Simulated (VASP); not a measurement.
# TeWSe (r_r2.a) in VASP: single point with PBEsol+D4

Aim: the single point of TeWSe (r_r2.a) with PBEsol+D4.

All numbers are computed with VASP 6.6.1; they aren't measurements. Logs are shortened: lines on timing, memory, paths and dates and some standing lists are left out, and cuts for length are marked.

## (1) The cell of the first run

The cell holds a slab with vacuum, 3 atoms: a = 3.357 Å, b = 3.357 Å, c = 21.680 Å, α = 90.00°, β = 90.00°, γ = 120.00°.

## (2) Single point, PBEsol+D4

The input, INCAR:

```
PREC = Accurate
ENCUT = 400
EDIFF = 1E-6
ISMEAR = 0
SIGMA = 0.04
LREAL = False
LASPH = True
NELM = 120
ALGO = Normal
ISIF = 2
LWAVE = False
LCHARG = True
LDIPOL = True
IDIPOL = 3
DIPOL = 0.5 0.5 0.414
GGA = PS
IVDW = 13
LELF = True
LVHAR = True
LVACPOTAV = True
NBANDS = 20
GGA_COMPAT = False
NELMDL = -8
```

The input, KPOINTS:

```
regular mesh
0
Gamma
  12 12 1
```

The input, POSCAR:

```
TeWSe
1.0
    3.3565409011      0.0000000000      0.0000000000
   -1.6782704506      2.9068496892      0.0000000000
    0.0000000000      0.0000000000     21.6800000000
Se W Te
1 1 1
Direct
    0.6666666667      0.3333333333      0.3348988904
    0.3333333333      0.6666666667      0.4098670524
    0.6666666667      0.3333333333      0.4963902531
```

Potentials or basis: VASP PAW PBE potentials, release 64 (Se, W_sv, Te).

The run is started by

```
$ cat potpaw_PBE.64/Se/POTCAR potpaw_PBE.64/W_sv/POTCAR potpaw_PBE.64/Te/POTCAR > POTCAR
$ mpirun -np 1 vasp_std > vasp.out
```

OUTCAR:

```text
PREC = Accurate
   ENCUT = 400
   EDIFF = 1E-6
   ISMEAR = 0
   LREAL = False
   LASPH = True
   NELM = 120
   ISIF = 2
   GGA = PS
   IVDW = 13
   NELMDL = -8

 ion  position               nearest neighbor table
   1  0.667  0.333  0.335-   2 2.53   2 2.53   2 2.53
   2  0.333  0.667  0.410-   1 2.53   1 2.53   1 2.53   3 2.70   3 2.70   3 2.70
   3  0.667  0.333  0.496-   2 2.70   2 2.70   2 2.70

  LATTYP: Found a hexagonal cell.
 ALAT       =     3.3565409011
 C/A-ratio  =     6.4590304837

  Lattice vectors:

 A1 = (   3.3565409011,   0.0000000000,   0.0000000000)
 A2 = (  -1.6782704506,   2.9068496892,   0.0000000000)
 A3 = (   0.0000000000,   0.0000000000,  21.6800000000)

Analysis of symmetry for initial positions (statically):
=====================================================================
 Subroutine PRICEL returns:
 Original cell was already a primitive cell.

 Routine SETGRP: Setting up the symmetry group for a
 hexagonal supercell.

 Subroutine GETGRP returns: Found  6 space group operations
 (whereof  6 operations were pure point group operations)
 out of a pool of 24 trial point group operations.

The static configuration has the point symmetry C_3v.

Analysis of symmetry for dynamics (positions and initial velocities):
=====================================================================
 Subroutine PRICEL returns:
 Original cell was already a primitive cell.

 Routine SETGRP: Setting up the symmetry group for a
 hexagonal supercell.

 Subroutine GETGRP returns: Found  6 space group operations
 (whereof  6 operations were pure point group operations)
 out of a pool of 24 trial point group operations.

The dynamic configuration has the point symmetry C_3v.

 Subroutine INISYM returns: Found  6 space group operations
 (whereof  6 operations are pure point group operations),
 and found     1 'primitive' translations

----------------------------------------------------------------------------------------

                                     Primitive cell

  volume of cell :     211.5309

  direct lattice vectors                    reciprocal lattice vectors
     3.356540901  0.000000000  0.000000000     0.297925760  0.172007518  0.000000000
    -1.678270451  2.906849689  0.000000000     0.000000000  0.344015036  0.000000000
     0.000000000  0.000000000 21.680000000     0.000000000  0.000000000  0.046125461

  length of vectors
     3.356540901  3.356540901 21.680000000     0.344015036  0.344015036  0.046125461

  position of ions in fractional coordinates (direct lattice)
     0.666666667  0.333333333  0.334898890
     0.333333333  0.666666667  0.409867052
     0.666666667  0.333333333  0.496390253

  ion indices of the primitive-cell ions
   primitive index   ion index
                 1           1
                 2           2
                 3           3

----------------------------------------------------------------------------------------

 KPOINTS: regular mesh

Automatic generation of k-mesh.
 Grid dimensions read from file:
 generate k-points for:   12   12    1

 Generating k-lattice:

  Cartesian coordinates                     Fractional coordinates (reciprocal lattice)
     0.024827147  0.014333960  0.000000000     0.083333333  0.000000000  0.000000000
     0.000000000  0.028667920  0.000000000     0.000000000  0.083333333  0.000000000
     0.000000000  0.000000000  0.046125461     0.000000000  0.000000000  1.000000000

  Length of vectors
     0.028667920  0.028667920  0.046125461

  Shift w.r.t. Gamma in fractional coordinates (k-lattice)
     0.000000000  0.000000000  0.000000000

 Subroutine IBZKPT returns following result:
 ===========================================

 Found     19 irreducible k-points:

 Following reciprocal coordinates:
            Coordinates               Weight
  0.000000  0.000000  0.000000      1.000000
  0.083333 -0.000000  0.000000      6.000000
  0.166667 -0.000000  0.000000      6.000000
  0.250000 -0.000000  0.000000      6.000000
  0.333333 -0.000000  0.000000      6.000000
  0.416667 -0.000000  0.000000      6.000000
[... 11 lines left out ...]
  0.333333  0.250000  0.000000     12.000000
  0.333333  0.333333  0.000000      2.000000
   k-points           NKPTS =     19   k-points in BZ     NKDIM =     19   number of bands    NBANDS=     20
   number of dos      NEDOS =    301   number of ions     NIONS =      3
   total plane-waves  NPLWV =  82944
   dimension x,y,z NGX =    24 NGY =   24 NGZ =  144
   dimension x,y,z NGXF=    48 NGYF=   48 NGZF=  288
   ions per type =               1   1   1
   NGX,Y,Z   is equivalent  to a cutoff of  11.89, 11.89, 11.04 a.u.
   NGXF,Y,Z  is equivalent  to a cutoff of  23.77, 23.77, 22.08 a.u.
 SYSTEM =  unknown system
   PREC   = accura    normal or accurate (medium, high low for compatibility)
   ISTART =      0    job   : 0-new  1-cont  2-samecut
   ICHARG =      2    charge: 1-file 2-atom 10-const
   ISPIN  =      1    spin polarized calculation?
   LNONCOLLINEAR =      F non collinear calculations
   LSORBIT =      F    spin-orbit coupling
   LASPH  =      T    aspherical Exc in radial PAW
   ENCUT  =  400.0 eV  29.40 Ry    5.42 a.u.   5.47  5.47 35.35*2*pi/ulx,y,z
   NELM   =    120;   NELMIN=  2; NELMDL= -8     # of ELM steps
   EDIFF  = 0.1E-05   stopping-criterion for ELM
   LREAL  =      F    real-space projection
   EDIFFG = 0.1E-04   stopping-criterion for IOM
   NSW    =      0    number of steps for IOM
   IBRION =     -1    ionic relax: 0-MD 1-quasi-New 2-CG
   NFREE  =      0    steps in history (QN), initial steepest desc. (CG)
   ISIF   =      2    stress and relaxation
   ISYM   =      2    0-nonsym 1-usesym 2-fastsym
   POTIM  = 0.5000    time-step for ionic-motion
   TEBEG  =    0.0;   TEEND  =   0.0 temperature during run
   PSTRESS=    0.0 pullay stress
   NELECT =      26.0000    total number of electrons
   NUPDOWN=      -1.0000    fix difference up-down
   EMIN   =  10.00;   EMAX   =-10.00  energy-range for DOS
   EFERMI =   0.00;   METHOD = LEGACY
   ISMEAR =     0;   SIGMA  =   0.04  broadening in eV -4-tet -1-fermi 0-gaus
   EFERMI_NEDOS =   21; number of points for ismear=-14 and -15
   IALGO  =     38    algorithm
   IMIX   =      4    mixing-type and parameters
     AMIX     =   0.40;   BMIX     =  1.00
     AMIX_MAG =   1.60;   BMIX_MAG =  1.00
  volume/ion in A,a.u.               =      70.51       475.83
  Fermi-wavevector in a.u.,A,eV,Ry     =   0.813969  1.538179  9.014485  0.662546
  Thomas-Fermi vector in A             =   1.923791
   LORBIT       =      0    0 simple, 1 ext, 2 COOP (PROOUT), +10 PAW based schemes
   GGA     = PS    functional components
   LHFCALC =     F    Hartree Fock is set to
   AEXX    =    0.0000 exact exchange contribution
   IVDW    =    13    specifies the selected vdW correction
   LEPSILON=     F    determine dielectric tensor
   LRPA    =     F    only Hartree local field effects (RPA)
 non-spin polarized calculation
 Gauss-broadening in eV      SIGMA  =   0.04
  energy-cutoff  :      400.00
  volume of cell :      211.53
 maximum number of plane-waves:      3915
 NGX is ok and might be reduce to    24
   NGX = 11   NGY = 11   NGZ = 71

 number of electron      26.0000000 magnetization

 dipolmoment           0.000000      0.000000     -0.036465 electrons x Angstroem

 Free energy of the ion-electron system (eV)
  ---------------------------------------------------
  ext. energy  EPLUGINS =         0.00000000
  ---------------------------------------------------
  free energy    TOTEN  =       -22.04325430 eV

  energy without entropy =      -22.04325430  energy(sigma->0) =      -22.04325430

 E-fermi :  -0.8469     XC(G=0):  -3.8965

 val. band max:       -1.1938620301   @ k =   0.3333   0.3333   0.0000
 cond. band min:       0.3118593711   @ k =   0.1667   0.1667   0.0000
 fundamental gap:      1.5057214012
 Fermi energy:        -0.8468721057

 k-point     1 :       0.0000    0.0000    0.0000
  band No.  band energies     occupation
      1     -74.9805      2.00000
      2     -39.2557      2.00000
      3     -39.1158      2.00000
      4     -39.1158      2.00000
      5     -15.4314      2.00000
      6     -13.9599      2.00000
[... 12 lines left out ...]
     19       3.6663      0.00000
     20       3.8596      0.00000

 k-point     2 :       0.0833   -0.0000    0.0000
  band No.  band energies     occupation
      1     -74.9800      2.00000
      2     -39.2532      2.00000
      3     -39.1286      2.00000
      4     -39.1189      2.00000
      5     -15.3338      2.00000
      6     -13.8818      2.00000
[... 12 lines left out ...]
     19       3.8767      0.00000
     20       4.0315      0.00000

 k-point     3 :       0.1667   -0.0000    0.0000
  band No.  band energies     occupation
      1     -74.9786      2.00000
      2     -39.2464      2.00000
      3     -39.1634      2.00000
      4     -39.1271      2.00000
      5     -15.0584      2.00000
      6     -13.6479      2.00000
[... 12 lines left out ...]
     19       4.2698      0.00000
     20       4.4264      0.00000

 k-point     4 :       0.2500   -0.0000    0.0000
  band No.  band energies     occupation
      1     -74.9767      2.00000
      2     -39.2371      2.00000
      3     -39.2104      2.00000
      4     -39.1382      2.00000
      5     -14.6607      2.00000
      6     -13.2617      2.00000
[... 314 lines left out ...]
 k-point    18 :       0.3333    0.2500    0.0000
  band No.  band energies     occupation
      1     -74.9721      2.00000
      2     -39.2713      2.00000
      3     -39.2150      2.00000
      4     -39.2145      2.00000
      5     -13.6350      2.00000
      6     -11.6872      2.00000
[... 12 lines left out ...]
     19       5.3362      0.00000
     20       6.6084      0.00000

 k-point    19 :       0.3333    0.3333    0.0000
  band No.  band energies     occupation
      1     -74.9719      2.00000
      2     -39.2568      2.00000
      3     -39.2369      2.00000
      4     -39.2137      2.00000
      5     -13.5748      2.00000
      6     -11.5531      2.00000
[... 12 lines left out ...]
     19       4.7649      0.00000
     20       7.0031      0.00000

------------------------ aborting loop because EDIFF is reached ----------------------------------------

  DFT-D4 for vdW energy calculation

  Edisp (eV):   -0.64118

  FORCE on cell =-STRESS in cart. coord.  units (eV):
  Direction    XX          YY          ZZ          XY          YZ          ZX
  --------------------------------------------------------------------------------------
  -------------------------------------------------------------------------------------
  Total       0.10074     0.10074     0.13339    -0.00000     0.00000    -0.00000
  in kB       0.76303     0.76303     1.01035    -0.00000     0.00000    -0.00000
  external pressure =        0.85 kB  Pullay stress =        0.00 kB

 VOLUME and BASIS-vectors are now :
 -----------------------------------------------------------------------------
  energy-cutoff  :      400.00
  volume of cell :      211.53
      direct lattice vectors                 reciprocal lattice vectors
     3.356540901  0.000000000  0.000000000     0.297925760  0.172007518  0.000000000
    -1.678270451  2.906849689  0.000000000     0.000000000  0.344015036  0.000000000
     0.000000000  0.000000000 21.680000000     0.000000000  0.000000000  0.046125461

 POSITION                                       TOTAL-FORCE (eV/Angst)
 -----------------------------------------------------------------------------------
      1.67827      0.96895      7.26061         0.000000      0.000000     -0.054102
     -0.00000      1.93790      8.88592         0.000000      0.000000      0.020591
      1.67827      0.96895     10.76174        -0.000000     -0.000000      0.033511
 -----------------------------------------------------------------------------------
    total drift:                                0.000000     -0.000000      0.000181

  FREE ENERGIE OF THE ION-ELECTRON SYSTEM (eV)
  ---------------------------------------------------
  free  energy   TOTEN  =       -22.6844382429 eV

  energy  without entropy=      -22.6844382429  energy(sigma->0) =      -22.68443824

 vacuum level on the upper side and lower side of the slab         3.454         4.130
```

Run time: 55 s. Hardware: 1 thread of Intel Xeon 6975P-C (Granite Rapids), shared host; peak memory 0.29 GiB.

What came out:

```
Free energy                : -22.6844 eV
Largest force              : 0.054 eV/Å
Band gap on the k mesh     : 1.51 eV, indirect (least direct gap 1.59 eV)
Dispersion energy per atom : -0.214 eV
```

Forces on the atoms (eV/Å):
```
Se   0.000  0.000 -0.054
W    0.000  0.000  0.021
Te   0.000  0.000  0.034
```

Caveat: the PAW data sets were made with another functional, which shifts forces and pressure a little; spin-orbit coupling is left out, which moves the levels of the heavy elements.
